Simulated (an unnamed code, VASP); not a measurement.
**Be in VASP and in the unnamed code**

```xyz
3
Lattice="3.5191 0.0000 0.0000 -1.7595 3.0476 0.0000 0.0000 0.0000 2.1489" Properties=species:S:1:pos:R:3 pbc="T T T"
Be    1.7595    3.0476    2.1489
Be    0.0000    2.0317    1.0745
Be    1.7595    1.0159    1.0745
```

Alike in both runs: functional LDA; k mesh 10 × 10 × 14; occupations fermi-dirac, width 0.1 eV; no spin polarisation.

The unnamed code relaxed the structure, and its values are those at the end. VASP's run is a single point on that final structure, the one shown.

|  | VASP | unnamed code |
| --- | --- | --- |
| version | VASP 6.6.1 | unnamed code |
| potentials or method | VASP PAW LDA potentials, release 64 (Be), cutoff 520 eV | plane waves (420 eV) with PAW, scalar-relativistic |
| valence electrons in the cell | 6 | 6 |

VASP gave:

| Item | Value |
| --- | --- |
| pressure (GPa) | 0.4 |

Task: Which values does the unnamed code return?

Result: Pressure (GPa): 0.0.

LDA's correlation is that of Perdew and Zunger in VASP and of Perdew and Wang (1992) in the unnamed code.

Time and hardware:

- unnamed code: 4 s of wall time on 2 threads of an Intel Xeon Platinum 8259CL (Skylake/Cascade Lake).

Each run was timed once on a shared host, so it is rough. The unnamed code's time covers its whole relaxation, of 6 steps. The unnamed code was a development build.
